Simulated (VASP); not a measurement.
SrNb: relaxation of cell and atoms with PBE

SrNb:

```
CELL_PARAMETERS angstrom
2.00797 1.15930 4.04332
-2.00797 1.15930 4.04332
0.00000 -2.31860 4.04332
ATOMIC_POSITIONS crystal
Sr 0.00000 0.00000 0.00000
Nb 0.50000 0.50000 0.50000
```

The cell was generated, and may not be a known phase.

- Program: VASP 6.6.1
- Task: relaxation of cell and atoms
- Functional: PBE
- Potentials or basis: VASP PAW PBE potentials, release 64 (Sr_sv, Nb_sv)
- Cutoff: 500 eV
- k mesh: 6 × 6 × 6
- Occupations: gaussian, width 0.2 eV
- Spin: no spin polarisation
- Dipole correction: no
- Further INCAR settings: ALGO = Normal; EDIFF = 1e-07; IBRION = 2; EDIFFG = -0.08; NSW = 36; ISIF = 3

| Property | Result |
| --- | --- |
| Relaxed volume | 26.33 Å³/atom |
| Relaxed cell | a = 6.055 Å, b = 6.055 Å, c = 6.055 Å, α = 31.14°, β = 31.14°, γ = 31.14° |
| Space group after relaxing (to 0.1 Å) | R-3m (No. 166) |
| Energy gained by relaxing | 905.5 meV/atom |
| Ionic steps | 13 |
| Pressure after relaxing | -0.1 GPa |
| Band gap on the k mesh | zero (an odd number of electrons rules out a gap without spin polarisation) |

Step by step:
```csv
step,energy change (eV),largest force (eV/Å),pressure (GPa),volume (Å³)
1,0.0000,0.0000,2.52,56.47
2,-0.3943,0.0000,-0.58,59.96
3,-1.1444,0.0000,-6.99,68.69
4,-1.3384,0.0000,-7.43,67.01
5,-1.4544,0.0000,-7.71,65.25
6,-1.4425,0.0000,-7.88,61.23
7,-1.4873,0.0000,-7.79,64.16
8,-1.6878,0.0000,-5.35,59.26
9,-1.8035,0.0000,-1.38,53.87
10,-1.8094,0.0000,0.11,52.32
11,-1.8094,0.0000,-0.12,52.54
12,-1.8102,0.0000,-0.12,52.58
13,-1.8109,0.0000,-0.13,52.67
```

Final structure:
```cif
data_structure
_symmetry_space_group_name_H-M 'P 1'
_symmetry_Int_Tables_number 1
_cell_length_a 6.0549
_cell_length_b 6.0549
_cell_length_c 6.0549
_cell_angle_alpha 31.138
_cell_angle_beta 31.138
_cell_angle_gamma 31.138
_cell_volume 52.67
loop_
_atom_site_label
_atom_site_type_symbol
_atom_site_fract_x
_atom_site_fract_y
_atom_site_fract_z
_atom_site_occupancy
Sr1 Sr 0.00000 0.00000 0.00000 1
Nb1 Nb 0.50000 0.50000 0.50000 1
```

Levels at points of the mesh, in eV from the Fermi level:
```csv
k point,band 9,band 10,band 11,band 12,band 13,band 14
"(0.00, 0.00, 0.00)",-4.75,-2.13,0.47,0.47,1.09,1.16
"(0.50, 0.00, 0.00)",-2.03,-1.03,-0.75,-0.11,0.33,1.47
"(0.50, 0.50, 0.00)",-2.46,-2.04,-1.40,1.04,1.13,1.46
"(0.50, 0.50, 0.50)",-3.75,-2.59,-0.40,0.52,0.52,1.30
```

It took 8.5 min on 1 thread of Intel Xeon 8481C (shared host), peak memory 0.23 GiB.

Caveat: a cell axis changed by over 15 % at a fixed basis, so the end point is rough.
